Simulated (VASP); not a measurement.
# NbP (I4_1md) in VASP: a series of runs

The runs below take NbP through single point, with r2SCAN+D4.

Everything below comes from runs of VASP 6.6.1. Logs are shortened: lines on timing, memory, paths and dates and some standing lists are left out, and cuts for length are marked.

## (1) The cell of the first run

The structure is tetragonal, space group I4_1md (No. 109). Conventional cell: a = 3.350 Å, b = 3.350 Å, c = 11.531 Å, α = 90.00°, β = 90.00°, γ = 90.00°. Nb (site symmetry 2mm) has 6 P at 2.55 to 2.56 Å and 8 Nb at 3.33 to 3.35 Å within 3.4 Å. Within 3.4 Å of P (site symmetry 2mm) lie 6 Nb at 2.55 to 2.56 Å and 8 P at 3.33 to 3.35 Å.

## (2) Single point, r2SCAN+D4 (16.18 Å³/atom)

POSCAR

```
NbP
1.0
   -1.6751388313      1.6751388313      5.7656061524
    1.6751388313     -1.6751388313      5.7656061524
    1.6751388313      1.6751388313     -5.7656061524
Nb P
2 2
Direct
    0.4997599240      0.4997599240      0.0000000000
    0.2497599240      0.7497599240      0.5000000000
    0.0828686460      0.0828686460      0.0000000000
    0.8328686460      0.3328686460      0.5000000000
```

INCAR.step1

```
PREC = Accurate
ENCUT = 550
ISMEAR = 0
SIGMA = 0.05
LREAL = F
LASPH = T
NELM = 120
NBANDS = 26
GGA = PE
ALGO = Normal
EDIFF = 1E-5
LWAVE = T
LCHARG = F
GGA_COMPAT = F
```

INCAR.step2

```
PREC = Accurate
ENCUT = 550
EDIFF = 1E-6
ISMEAR = 0
SIGMA = 0.05
LREAL = F
LASPH = T
NELM = 120
ALGO = Normal
ISIF = 2
LWAVE = F
LCHARG = F
METAGGA = R2SCAN
LMIXTAU = T
IVDW = 13
VDW_S6 = 1.0
VDW_S8 = 0.6018749
VDW_A1 = 0.51559235
VDW_A2 = 5.77342911
NBANDS = 26
ISTART = 1
GGA_COMPAT = F
```

KPOINTS

```
regular mesh
0
Gamma
  10 10 10
```

Potentials or basis: VASP PAW PBE potentials, release 64 (Nb_sv, P).

Launch:

```bash
> cat potpaw_PBE.64/Nb_sv/POTCAR potpaw_PBE.64/P/POTCAR > POTCAR
> cp INCAR.step1 INCAR
> mpirun -np 1 vasp_std > vasp.out
> cp INCAR.step2 INCAR
> mpirun -np 1 vasp_std > vasp.out
```

OUTCAR:

```text
PREC = Accurate
   ENCUT = 550
   EDIFF = 1E-6
   ISMEAR = 0
   LREAL = F
   LASPH = T
   NELM = 120
   ISIF = 2
   METAGGA = R2SCAN
   IVDW = 13
   ISTART = 1

 ion  position               nearest neighbor table
   1  0.500  0.500  0.000-   4 2.55   4 2.55   3 2.56   3 2.56   3 2.56   3 2.56
   2  0.250  0.750  0.500-   3 2.55   3 2.55   4 2.56   4 2.56   4 2.56   4 2.56
   3  0.083  0.083  0.000-   2 2.55   2 2.55   1 2.56   1 2.56   1 2.56   1 2.56
   4  0.833  0.333  0.500-   1 2.55   1 2.55   2 2.56   2 2.56   2 2.56   2 2.56

  LATTYP: Found a body centered tetragonal cell.
 ALAT       =     3.3502776626
 C/A-ratio  =     3.4418676498

  Lattice vectors:

 A1 = (  -1.6751388313,   1.6751388313,   5.7656061524)
 A2 = (   1.6751388313,  -1.6751388313,   5.7656061524)
 A3 = (   1.6751388313,   1.6751388313,  -5.7656061524)

Analysis of symmetry for initial positions (statically):
=====================================================================
 Subroutine PRICEL returns:
 Original cell was already a primitive cell.

 Routine SETGRP: Setting up the symmetry group for a
 body centered tetragonal supercell.

 Subroutine GETGRP returns: Found  8 space group operations
 (whereof  4 operations were pure point group operations)
 out of a pool of 16 trial point group operations.

The static configuration has the point symmetry C_2v.
 The point group associated with its full space group is C_4v.

Analysis of symmetry for dynamics (positions and initial velocities):
=====================================================================
 Subroutine PRICEL returns:
 Original cell was already a primitive cell.

 Routine SETGRP: Setting up the symmetry group for a
 body centered tetragonal supercell.

 Subroutine GETGRP returns: Found  8 space group operations
 (whereof  4 operations were pure point group operations)
 out of a pool of 16 trial point group operations.

The dynamic configuration has the point symmetry C_2v.
 The point group associated with its full space group is C_4v.

 Subroutine INISYM returns: Found  8 space group operations
 (whereof  4 operations are pure point group operations),
 and found     1 'primitive' translations

----------------------------------------------------------------------------------------

                                     Primitive cell

  volume of cell :      64.7152

  direct lattice vectors                    reciprocal lattice vectors
    -1.675138831  1.675138831  5.765606152     0.000000000  0.298482723  0.086721151
     1.675138831 -1.675138831  5.765606152     0.298482723  0.000000000  0.086721151
     1.675138831  1.675138831 -5.765606152     0.298482723  0.298482723  0.000000000

  length of vectors
     6.233329328  6.233329328  6.233329328     0.310825504  0.310825504  0.422118315

  position of ions in fractional coordinates (direct lattice)
     0.499759924  0.499759924  0.000000000
     0.249759924  0.749759924  0.500000000
     0.082868646  0.082868646  0.000000000
     0.832868646  0.332868646  0.500000000

  ion indices of the primitive-cell ions
   primitive index   ion index
                 1           1
                 2           2
                 3           3
                 4           4

----------------------------------------------------------------------------------------

 KPOINTS: regular mesh

Automatic generation of k-mesh.
 Grid dimensions read from file:
 generate k-points for:   10   10   10

 Generating k-lattice:

  Cartesian coordinates                     Fractional coordinates (reciprocal lattice)
     0.000000000  0.029848272  0.008672115     0.100000000 -0.000000000  0.000000000
     0.029848272  0.000000000  0.008672115    -0.000000000  0.100000000  0.000000000
     0.029848272  0.029848272  0.000000000     0.000000000  0.000000000  0.100000000

  Length of vectors
     0.031082550  0.031082550  0.042211832

  Shift w.r.t. Gamma in fractional coordinates (k-lattice)
     0.000000000  0.000000000  0.000000000

 Subroutine IBZKPT returns following result:
 ===========================================

 Found    102 irreducible k-points:

 Following reciprocal coordinates:
            Coordinates               Weight
  0.000000  0.000000  0.000000      1.000000
  0.100000  0.000000 -0.000000      8.000000
  0.200000  0.000000 -0.000000      8.000000
  0.300000 -0.000000  0.000000      8.000000
  0.400000  0.000000  0.000000      8.000000
  0.500000 -0.000000  0.000000      4.000000
[... 16 lines left out ...]
  0.300000  0.300000  0.000000      8.000000
  0.400000  0.300000  0.000000     16.000000
 [... further k-points ...]
   k-points           NKPTS =    102   k-points in BZ     NKDIM =    102   number of bands    NBANDS=     26
   number of dos      NEDOS =    301   number of ions     NIONS =      4
   total plane-waves  NPLWV = 110592
   dimension x,y,z NGX =    48 NGY =   48 NGZ =   48
   dimension x,y,z NGXF=    96 NGYF=   96 NGZF=   96
   ions per type =               2   2
   NGX,Y,Z   is equivalent  to a cutoff of  12.80, 12.80, 12.80 a.u.
   NGXF,Y,Z  is equivalent  to a cutoff of  25.60, 25.60, 25.60 a.u.
 SYSTEM =  unknown system
   PREC   = accura    normal or accurate (medium, high low for compatibility)
   ISTART =      1    job   : 0-new  1-cont  2-samecut
   ICHARG =      0    charge: 1-file 2-atom 10-const
   ISPIN  =      1    spin polarized calculation?
   LNONCOLLINEAR =      F non collinear calculations
   LSORBIT =      F    spin-orbit coupling
   LASPH  =      T    aspherical Exc in radial PAW
   ENCUT  =  550.0 eV  40.42 Ry    6.36 a.u.  11.92 11.92 11.92*2*pi/ulx,y,z
   NELM   =    120;   NELMIN=  2; NELMDL=  0     # of ELM steps
   EDIFF  = 0.1E-05   stopping-criterion for ELM
   LREAL  =      F    real-space projection
   EDIFFG = 0.1E-04   stopping-criterion for IOM
   NSW    =      0    number of steps for IOM
   IBRION =     -1    ionic relax: 0-MD 1-quasi-New 2-CG
   NFREE  =      0    steps in history (QN), initial steepest desc. (CG)
   ISIF   =      2    stress and relaxation
   ISYM   =      2    0-nonsym 1-usesym 2-fastsym
   POTIM  = 0.5000    time-step for ionic-motion
   TEBEG  =    0.0;   TEEND  =   0.0 temperature during run
   PSTRESS=    0.0 pullay stress
   NELECT =      36.0000    total number of electrons
   NUPDOWN=      -1.0000    fix difference up-down
   EMIN   =  10.00;   EMAX   =-10.00  energy-range for DOS
   EFERMI =   0.00;   METHOD = LEGACY
   ISMEAR =     0;   SIGMA  =   0.05  broadening in eV -4-tet -1-fermi 0-gaus
   EFERMI_NEDOS =   21; number of points for ismear=-14 and -15
   IALGO  =     38    algorithm
   IMIX   =      4    mixing-type and parameters
     AMIX     =   0.40;   BMIX     =  1.00
     AMIX_MAG =   1.60;   BMIX_MAG =  1.00
  volume/ion in A,a.u.               =      16.18       109.18
  Fermi-wavevector in a.u.,A,eV,Ry     =   1.346398  2.544323 24.664474  1.812788
  Thomas-Fermi vector in A             =   2.474233
   LORBIT       =      0    0 simple, 1 ext, 2 COOP (PROOUT), +10 PAW based schemes
   METAGGA = R2SCAN    functional components
   LHFCALC =     F    Hartree Fock is set to
   AEXX    =    0.0000 exact exchange contribution
   IVDW    =    13    specifies the selected vdW correction
   LEPSILON=     F    determine dielectric tensor
   LRPA    =     F    only Hartree local field effects (RPA)
 non-spin polarized calculation
 Gauss-broadening in eV      SIGMA  =   0.05
  energy-cutoff  :      550.00
  volume of cell :       64.72
 maximum number of plane-waves:      1919
   NGX = 23   NGY = 23   NGZ = 23

 number of electron      35.9999999 magnetization

 Free energy of the ion-electron system (eV)
  ---------------------------------------------------
  ext. energy  EPLUGINS =         0.00000000
  ---------------------------------------------------
  free energy    TOTEN  =       -72.04338320 eV

  energy without entropy =      -72.04241997  energy(sigma->0) =      -72.04290159

 E-fermi :  10.5234     XC(G=0): -12.8111

 val. band max:       10.5199651667   @ k =  -0.2000   0.3000   0.2000
 cond. band min:      10.5235309596   @ k =  -0.1000   0.5000   0.1000
 fundamental gap:      0.0035657929
 Fermi energy:        10.5234417732

 k-point     1 :       0.0000    0.0000    0.0000
  band No.  band energies     occupation
      1     -46.3206      2.00000
      2     -46.2814      2.00000
      3     -21.8790      2.00000
      4     -21.6632      2.00000
      5     -21.6632      2.00000
      6     -21.5199      2.00000
[... 18 lines left out ...]
     25      14.7749      0.00000
     26      14.7749      0.00000

 k-point     2 :       0.1000    0.0000   -0.0000
  band No.  band energies     occupation
      1     -46.3180      2.00000
      2     -46.2803      2.00000
      3     -21.8694      2.00000
      4     -21.6911      2.00000
      5     -21.6609      2.00000
      6     -21.5482      2.00000
[... 18 lines left out ...]
     25      14.8403      0.00000
     26      15.2494      0.00000

 k-point     3 :       0.2000    0.0000   -0.0000
  band No.  band energies     occupation
      1     -46.3112      2.00000
      2     -46.2777      2.00000
      3     -21.8490      2.00000
      4     -21.7578      2.00000
      5     -21.6549      2.00000
      6     -21.6154      2.00000
[... 18 lines left out ...]
     25      15.3147      0.00000
     26      16.1969      0.00000

 k-point     4 :       0.3000   -0.0000    0.0000
  band No.  band energies     occupation
      1     -46.3024      2.00000
      2     -46.2749      2.00000
      3     -21.8789      2.00000
      4     -21.7864      2.00000
      5     -21.6878      2.00000
      6     -21.6474      2.00000
[... 18 lines left out ...]
     25      15.4156      0.00000
     26      16.9222      0.00000
[... 496 lines left out ...]
      1     -46.3037      2.00000
      2     -46.2724      2.00000
      3     -21.8340      2.00000
      4     -21.7623      2.00000
      5     -21.7307      2.00000
      6     -21.6137      2.00000
[... 18 lines left out ...]
     25      15.0021      0.00000
     26      16.2721      0.00000

 k-point    23 :       0.3000    0.3000    0.0000
  band No.  band energies     occupation
      1     -46.2832      2.00000
      2     -46.2700      2.00000
      3     -21.8473      2.00000
      4     -21.8465      2.00000
      5     -21.7188      2.00000
      6     -21.6793      2.00000
[... 18 lines left out ...]
     25      15.7798      0.00000
     26      16.2435      0.00000

 k-point    24 :       0.4000    0.3000    0.0000
  band No.  band energies     occupation
      1     -46.2765      2.00000
      2     -46.2674      2.00000
      3     -21.9124      2.00000
      4     -21.8362      2.00000
      5     -21.7470      2.00000
      6     -21.6862      2.00000
[... 18 lines left out ...]
     25      15.8620      0.00000
     26      16.3616      0.00000

 [... further k-points ...]

------------------------ aborting loop because EDIFF is reached ----------------------------------------

  DFT-D4 for vdW energy calculation

  Edisp (eV):   -0.58829

  FORCE on cell =-STRESS in cart. coord.  units (eV):
  Direction    XX          YY          ZZ          XY          YZ          ZX
  --------------------------------------------------------------------------------------
  -------------------------------------------------------------------------------------
  Total      -1.66887    -1.66887    -1.63623     0.00000     0.00000     0.00000
  in kB     -41.31687   -41.31687   -40.50882     0.00000     0.00000     0.00000
  external pressure =      -41.05 kB  Pullay stress =        0.00 kB

 VOLUME and BASIS-vectors are now :
 -----------------------------------------------------------------------------
  energy-cutoff  :      550.00
  volume of cell :       64.72
      direct lattice vectors                 reciprocal lattice vectors
    -1.675138831  1.675138831  5.765606152     0.000000000  0.298482723  0.086721151
     1.675138831 -1.675138831  5.765606152     0.298482723  0.000000000  0.086721151
     1.675138831  1.675138831 -5.765606152     0.298482723  0.298482723  0.000000000

 POSITION                                       TOTAL-FORCE (eV/Angst)
 -----------------------------------------------------------------------------------
      0.00000      0.00000      5.76284         0.000000     -0.000000      0.001989
      1.67514      0.00000      2.88003        -0.000000      0.000000      0.001989
      0.00000      0.00000      0.95558        -0.000000     -0.000000     -0.001989
      0.00000      1.67514      3.83838         0.000000      0.000000     -0.001989
 -----------------------------------------------------------------------------------
    total drift:                               -0.000000     -0.000000      0.000331

  FREE ENERGIE OF THE ION-ELECTRON SYSTEM (eV)
  ---------------------------------------------------
  free  energy   TOTEN  =       -72.6316756801 eV

  energy  without entropy=      -72.6307124471  energy(sigma->0) =      -72.63119406
```

Run time: 50 min. Hardware: 1 thread of Oxide Virtual Turin-like, shared host; peak memory 0.42 GiB.

What came out:

* Free energy: -72.6317 eV
* Pressure: -4.1 GPa
* Band gap on the k mesh: zero (bands 18 and 19 overlap by 0.11 eV)
* Dispersion energy per atom: -0.147 eV

Caveat: the cell stands under tension; the PAW data sets were made with another functional, which shifts forces and pressure a little.

## (3) Single point, r2SCAN+D4 (16.50 Å³/atom)

This run uses another cell than the first one, of 16.50 Å³/atom.

POSCAR

```
NbP
1.0
   -1.6842997315      1.6842997315      5.8148831675
    1.6842997315     -1.6842997315      5.8148831675
    1.6842997315      1.6842997315     -5.8148831675
Nb P
2 2
Direct
    0.4996867809      0.4996867809      0.0000000000
    0.2496867809      0.7496867809      0.5000000000
    0.0829417891      0.0829417891      0.0000000000
    0.8329417891      0.3329417891      0.5000000000
```

INCAR.step1 is that of step 2.

INCAR.step2 is that of step 2.

KPOINTS

```
Automatic mesh
0
Gamma
  10 10 10
```

Potentials or basis: VASP PAW PBE potentials, release 64 (Nb_sv, P).

Launch:

```bash
> cat potpaw_PBE.64/Nb_sv/POTCAR potpaw_PBE.64/P/POTCAR > POTCAR
> cp INCAR.step1 INCAR
> mpirun -np 1 vasp_std > vasp.out
> cp INCAR.step2 INCAR
> mpirun -np 1 vasp_std > vasp.out
```

Wall time 43 min (1 thread of Oxide Virtual Turin-like, shared host); peak memory 0.42 GiB.

It converged, with:

```yaml
Free_energy: -72.5861 eV
Pressure: -7.4 GPa
Largest_force: 0.004 eV/Å
Band_gap_on_the_k_mesh: zero (bands 18 and 19 overlap by 0.12 eV)
Dispersion_energy_per_atom: -0.145 eV
```

Forces in eV/Å, atoms in the order of the input:
```
Nb   0.000  0.000  0.004
Nb   0.000  0.000  0.004
P    0.000  0.000 -0.004
P    0.000  0.000 -0.004
```

Stress tensor (GPa, compression positive):
```
-7.48  0.00  0.00
 0.00 -7.48  0.00
 0.00  0.00 -7.39
```

Levels at points of the mesh, in eV from the Fermi level:
```tsv
k point	band 14	band 15	band 16	band 17	band 18	band 19	band 20	band 21	band 22	band 23
(0.00, 0.00, 0.00)	-2.37	-2.17	-1.77	-1.47	-1.47	0.88	1.62	2.68	3.19	3.19
(0.50, 0.00, 0.00)	-3.33	-2.42	-2.03	-1.56	-0.22	0.11	1.35	2.48	2.71	3.35
(0.50, 0.50, 0.00)	-4.82	-3.07	-3.07	-0.51	-0.51	3.03	3.03	3.10	3.10	4.09
(0.50, 0.50, 0.50)	-2.82	-2.66	-2.66	-0.67	-0.67	1.23	1.23	2.33	2.33	3.59
```

Caveat: the cell stands under tension; the PAW data sets were made with another functional, which shifts forces and pressure a little.

The gap in the log of VASP goes by the Fermi energy; the results here count the filled bands.